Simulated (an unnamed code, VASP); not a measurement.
## One calculation of P, two programs

The input INCAR:

```
SYSTEM = P
  PREC = Accurate
  ENCUT = 500
  EDIFF = 1E-7
  ISMEAR = 0
  SIGMA = 0.1
  LREAL = .False.
  LASPH = .True.
  NELM = 120
  ALGO = Normal
  ISIF = 3
  LWAVE = .False.
  LCHARG = .False.
  GGA = PS
  IBRION = 2
  NSW = 90
  EDIFFG = -0.04
  GGA_COMPAT = .False.
  NELMIN = 4
```

Contents of KPOINTS:

```
Automatic mesh
0
Gamma
  8 8 8
  0 0 0
```

File POSCAR:

```
P
1.0
    2.4222762110      0.0000000000      0.0000000000
    0.0000000000      2.4222762110      0.0000000000
    0.0000000000      0.0000000000      2.4222762110
P
1
Direct
    0.0000000000      0.0000000000      0.0000000000
```

Input for the unnamed code:

```yaml
crystal:
  lattice:
    - [2.422276211, 0.0, 0.0]
    - [0.0, 2.422276211, 0.0]
    - [0.0, 0.0, 2.422276211]
  atoms:
    - { symbol: P, position: [0.0, 0.0, 0.0] }
basis:
  ecutwfc: 420
kpoints:
  mp_grid: { grid: [8, 8, 8] }
hamiltonian:
  xc: pbesol
scf:
  occupations: { method: gaussian, width: 0.1 }
  lower_state_search: "off"
output:
  forces: true
  stress: true
  eigenvalues: true
relax:
  adjacent_minimum: "off"
  f_tol: 0.04
  max_steps: 70
  cell: { stress_tol: 0.4 }
```

Alike in both runs: task relaxation of cell and atoms; functional PBEsol; k mesh 8 × 8 × 8; occupations gaussian, width 0.1 eV; no spin polarisation.

|  | VASP | unnamed code |
| --- | --- | --- |
| version | VASP 6.6.1 | unnamed code |
| potentials or method | VASP PAW PBE potentials, release 64 (P), cutoff 500 eV | scalar-relativistic, plane waves, PAW |
| valence electrons in the cell | 5 | 5 |

```tsv
	VASP	unnamed code	unnamed code less VASP
gap on the k mesh at the Fermi level, each at its own relaxed structure (eV)	none	none	-
relaxed volume (Å³/atom)	14.21	14.21	0.000
relaxed cell length with the largest relative difference (Å)	2.422	2.422	0.0000
```

VASP's potentials were made for PBE, not for PBEsol. A gap of «none» marks a metal or a gap that the smearing closes.

Noted on VASP's run: the relaxation stopped at its first step, so nothing moved.
